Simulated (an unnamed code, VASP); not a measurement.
**One calculation of LiTlS2, two programs**

```
CELL_PARAMETERS angstrom
1.93187 1.11537 6.36091
-1.93187 1.11537 6.36091
0.00000 -2.23073 6.36091
ATOMIC_POSITIONS crystal
Li 0.00990 0.00990 0.00990
Tl 0.48884 0.48884 0.48884
S 0.36438 0.36438 0.36438
S 0.88688 0.88688 0.88688
```

Change from the starting cell: hydrostatic strain -4.9%.

Alike in both runs: task single point; functional PBE; k mesh 8 × 8 × 8; occupations fermi-dirac, width 0.02 eV; no spin polarisation.

```csv
,VASP,unnamed code
version,VASP 6.6.1,unnamed code
potentials or method,"VASP PAW PBE potentials, release 64 (Li_sv, Tl_d, S)","plane waves, PAW"
plane-wave cutoff (eV),520,420
valence electrons in the cell,28,28
```

```tsv
	VASP	unnamed code	unnamed code less VASP
rms of the force components (eV/Å)	0.079	0.088	+0.0091
```

Atom by atom the forces differ by 0.014 eV/Å (rms over components).

Spin-orbit coupling is off throughout. Noted on VASP's run: the cutoff is short for stress, so the pressure is rough.
